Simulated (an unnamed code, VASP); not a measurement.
**CdS in VASP and in the unnamed code**

Contents of INCAR:

```
SYSTEM = CdS
  PREC = Accurate
  ENCUT = 520
  EDIFF = 1E-6
  ISMEAR = -1
  SIGMA = 0.02
  LREAL = .False.
  LASPH = .True.
  NELM = 150
  ALGO = Normal
  ISIF = 2
  LWAVE = .False.
  LCHARG = .False.
  MAGMOM = 0 0 0 0 0 0
  LORBIT = 11
  LSORBIT = .True.
  GGA_COMPAT = .False.
  LORBMOM = .True.
  GGA = PE
  NBANDS = 30
```

The input KPOINTS:

```
regular mesh
0
Gamma
  8 8 8
  0 0 0
```

Contents of POSCAR:

```
CdS
1.0
    0.0000000000      2.9392138922      2.9392138922
    2.9392138922      0.0000000000      2.9392138922
    2.9392138922      2.9392138922      0.0000000000
Cd S
1 1
Direct
    0.0000000000      0.0000000000      0.0000000000
    0.2500000000      0.2500000000      0.2500000000
```

Input for the unnamed code:

```yaml
crystal:
  lattice:
    - [0.0, 2.9392138922, 2.9392138922]
    - [2.9392138922, 0.0, 2.9392138922]
    - [2.9392138922, 2.9392138922, 0.0]
  atoms:
    - { symbol: Cd, position: [0.0, 0.0, 0.0] }
    - { symbol: S, position: [0.25, 0.25, 0.25] }
kpoints:
  mp_grid: { grid: [8, 8, 8] }
  band_path:
    path:
      - [0.0, 0.0, 0.0]
      - [-0.5, -0.5, 0.0]
      - [-0.375, -0.375, 0.25]
      - [-0.375, 0.0, 0.375]
      - [0.0, 0.0, 0.5]
      - [-0.5, -0.25, 0.25]
    npoints: 1
hamiltonian:
  xc: pbe
scf:
  occupations: { method: fermi_dirac, width: 0.02 }
  n_extra_bands: 8
magnetization:
  noncollinear: true
  spin_orbit: true
output:
  forces: true
  stress: true
  eigenvalues: true
  write_density: true
  write_potential: true
  elf: true
  volumetric_format: npy
```

Alike in both runs: task single point; functional PBE; k mesh 8 × 8 × 8; occupations fermi-dirac, width 0.02 eV; non-collinear spin, spin-orbit coupling.

|  | VASP | unnamed code |
| --- | --- | --- |
| version | VASP 6.6.1 | unnamed code |
| potentials or method | VASP PAW PBE potentials, release 64 (Cd, S) | plane waves, PAW |
| plane-wave cutoff (eV) | 520 | 420 |
| valence electrons in the cell | 18 | 26 |

The unnamed code gave:

* pressure (GPa): 1.3

Q: Which values does VASP return?

A: Pressure (GPa): 1.7.

VASP's potentials hold 18 valence electrons a cell and the unnamed code's 26, so a difference there can come from the potentials and not from the codes.

Run times:

- unnamed code: 14 s of wall time on 2 threads (processor not recorded), started by `dft run input.yaml --threads 2 --pin off --max-ram 2211MiB --backend cpu --events-out ev --progress --plain --runs-dir out`.

Each run was timed once on a shared host, so it is rough. A time includes anything else that the run computed. The unnamed code was a development build. These times show the scale of the cost.
